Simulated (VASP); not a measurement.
Runs of VASP 6.6.1 on AlAs. The structure is that of space group F-43m (No. 216), or close to it. The cells are those of the table. 

```csv
cell,gap on the mesh (eV),pressure (GPa)
"a = 4.016 Å, angles 60.0°, 2 atoms",1.45,2.0
"a = 4.117 Å, angles 60.0°, 2 atoms",1.40,-2.8
"a = 4.151 Å, angles 60.0°, 2 atoms",1.22,-4.1
"a = 4.083 Å, angles 60.0°, 2 atoms",1.53,-1.4
"a = 4.050 Å, angles 60.0°, 2 atoms",(b),0.2
"a = 3.949 Å, angles 60.0°, 2 atoms",1.36,6.3
"a = 3.982 Å, angles 60.0°, 2 atoms",(a),4.0
```

Alike in all rows: task single point; level PBE; potentials or basis VASP PAW PBE potentials, release 64 (Al, As); no spin polarisation; k mesh 8 × 8 × 8; cutoff (eV) 500; smearing gaussian 0.05 eV.

**Question.** Fill in the values left out.

**Answer.** (a) 1.41; (b) 1.49.

Caveats: the cell stands under pressure (at least some runs); the cell stands under tension (at least some runs).

A k mesh can miss the band edges, and the runs leave out spin-orbit coupling on As.

Cost: 7 timed runs behind this (PBE single point; inputs of 2 atoms) took 8.1 to 10 s of wall time each (median 8.6 s), on one MPI rank of Intel Xeon 6975P-C (Granite Rapids). Launch command: `mpirun -np 1 vasp_std > vasp.out`. The hosts were shared with other jobs, which can slow a run.
